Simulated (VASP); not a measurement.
Wanted: the native input for a VASP 6.6.1 run.

```
Task                   : single point
Functional             : r2SCAN
Potentials or basis    : VASP PAW PBE potentials, release 64 (Co, N, C, S)
Cutoff                 : 520 eV
k mesh                 : 5 × 4 × 3, shifted
Occupations            : fermi-dirac, width 0.0589 eV
Spin                   : collinear spin, ferromagnetic start
Starting moments       : [0.38, 0.0, 0.0, 0.0, 0.0, 0.0, 0.0] μB
Hubbard terms          : Co d U = 4.0 eV
Dipole correction      : no
Further INCAR settings : ALGO = Normal; EDIFF = 1e-06; NBANDS = 32
```

CoC2S2N2:

```
Co N C S
1.0
     0.07128    3.58994    0.01659
     5.19981   -1.69299    0.09033
     1.60515    0.00705   -5.62372
Co N C S
1 2 2 2
Direct
  0.01044 0.98937 0.00597
  0.85402 0.72768 0.81467
  0.15080 0.27538 0.16573
  0.75926 0.51824 0.75859
  0.22998 0.47374 0.21444
  0.61197 0.22854 0.72833
  0.37699 0.74983 0.27432
```

These files were run (other wordings do the same):

POSCAR

```
CoC2S2N2
1.0
    0.0712800000      3.5899410000      0.0165950000
    5.1998060000     -1.6929920000      0.0903330000
    1.6051480000      0.0070480000     -5.6237230000
Co N C S
1 2 2 2
Direct
    0.0104400000      0.9893740000      0.0059660000
    0.8540180000      0.7276810000      0.8146690000
    0.1508050000      0.2753810000      0.1657340000
    0.7592600000      0.5182430000      0.7585910000
    0.2299810000      0.4737360000      0.2144380000
    0.6119700000      0.2285380000      0.7283330000
    0.3769900000      0.7498260000      0.2743160000
```

INCAR.step1

```
SYSTEM = CoC2S2N2
ALGO = Normal
EDIFF = 1E-4
ENCUT = 520
GGA = PE
ISMEAR = -1
ISPIN = 2
LASPH = .TRUE.
LCHARG = .FALSE.
LDAU = .TRUE.
LDAUJ = 0 0 0 0
LDAUL = 2 -1 -1 -1
LDAUTYPE = 2
LDAUU = 4 0 0 0
LMAXMIX = 4
LREAL = .FALSE.
LWAVE = .TRUE.
MAGMOM = 0.38 0 0 0 0 0 0
NBANDS = 32
NELM = 150
PREC = Accurate
SIGMA = 0.0589
```

INCAR.step2

```
SYSTEM = CoC2S2N2
ALGO = Normal
EDIFF = 1E-6
ENCUT = 520
ISIF = 2
ISMEAR = -1
ISPIN = 2
ISTART = 1
LASPH = .TRUE.
LCHARG = .FALSE.
LDAU = .TRUE.
LDAUJ = 0 0 0 0
LDAUL = 2 -1 -1 -1
LDAUPRINT = 1
LDAUTYPE = 2
LDAUU = 4 0 0 0
LMAXMIX = 4
LMIXTAU = .TRUE.
LORBIT = 11
LREAL = .FALSE.
LWAVE = .FALSE.
MAGMOM = 0.38 0 0 0 0 0 0
METAGGA = R2SCAN
NBANDS = 32
NELM = 150
PREC = Accurate
SIGMA = 0.0589
```

KPOINTS

```
Automatic mesh
0
Gamma
  5 4 3
  0.5 0 0.5
```

Potentials or basis: VASP PAW PBE potentials, release 64 (Co, N, C, S).

Run with:

```sh
$ cat potpaw_PBE.64/Co/POTCAR potpaw_PBE.64/N/POTCAR potpaw_PBE.64/C/POTCAR potpaw_PBE.64/S/POTCAR > POTCAR
$ cp INCAR.step1 INCAR
$ mpirun -np 1 vasp_std > vasp.out
$ cp INCAR.step2 INCAR
$ mpirun -np 1 vasp_std > vasp.out
```

It gave:

```yaml
Pressure: 3.7 GPa
Largest_force: 6.648 eV/Å
Band_gap_on_the_k_mesh: 1.45 eV (least direct gap 1.54 eV)
Net_moment: 1.00 μB per cell
Site_moments: Co +0.99; N +0.02, -0.00; C -0.01; S -0.00, +0.01 μB
Valence_electrons_inside_the_program's_atomic_spheres: Co 7.94; N 3.84, 3.97; C 2.61, 2.76; S 3.82, 3.83
```

Caveat: the cell stands under pressure; the PAW data sets were made with another functional, which shifts forces and pressure a little; a shifted mesh leaves out Γ, where band edges can lie; a cell with one magnetic atom can't hold antiferromagnetic order, which such compounds often take.

It took 15 min on 1 thread of Intel(R) Xeon(R) 6975P-C (Granite Rapids), on a shared host, peak memory 0.41 GiB.
